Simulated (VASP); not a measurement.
A run of VASP 6.6.1:

Contents of INCAR:

```
ALGO = Normal ; EDIFF = 1E-6
ENCUT = 600 ; GGA = PE
GGA_COMPAT = False ; ISIF = 2
ISMEAR = 0 ; LASPH = True
LCHARG = False ; LREAL = False
LWAVE = False ; NBANDS = 31
NELM = 120 ; PREC = Accurate
SIGMA = 0.05
```

The input KPOINTS:

```
k-points
0
Gamma
  6 6 6
```

POSCAR

```
Al3GaN4
1.0
    4.4069948404      0.0000000000      0.0000000000
    0.0000000000      4.4069948404      0.0000000000
    0.0000000000      0.0000000000      4.5832746340
Al Ga N
3 1 4
Direct
    0.5000000000      0.5000000000      0.0000000000
    0.5000000000      0.0000000000      0.5000000000
    0.0000000000      0.5000000000      0.5000000000
    0.0000000000      0.0000000000      0.0000000000
    0.7447077174      0.7447077174      0.2552922826
    0.7447077174      0.2552922826      0.7447077174
    0.2552922826      0.7447077174      0.7447077174
    0.2552922826      0.2552922826      0.2552922826
```

Potentials or basis: VASP PAW PBE potentials, release 64 (Al, Ga_d, N).

The run is started by

```console
$ cat potpaw_PBE.64/Al/POTCAR potpaw_PBE.64/Ga_d/POTCAR potpaw_PBE.64/N/POTCAR > POTCAR
$ mpirun -np 1 vasp_std > vasp.out
```

Hardware: 1 thread of Intel Xeon 8481C (shared host).

Problem. Estimate the wall time of this run.

Solution. Run time: 3 min on 1 thread of Intel Xeon 8481C (shared host), peak memory 0.29 GiB. Counts: scf iterations 14, k points 40.
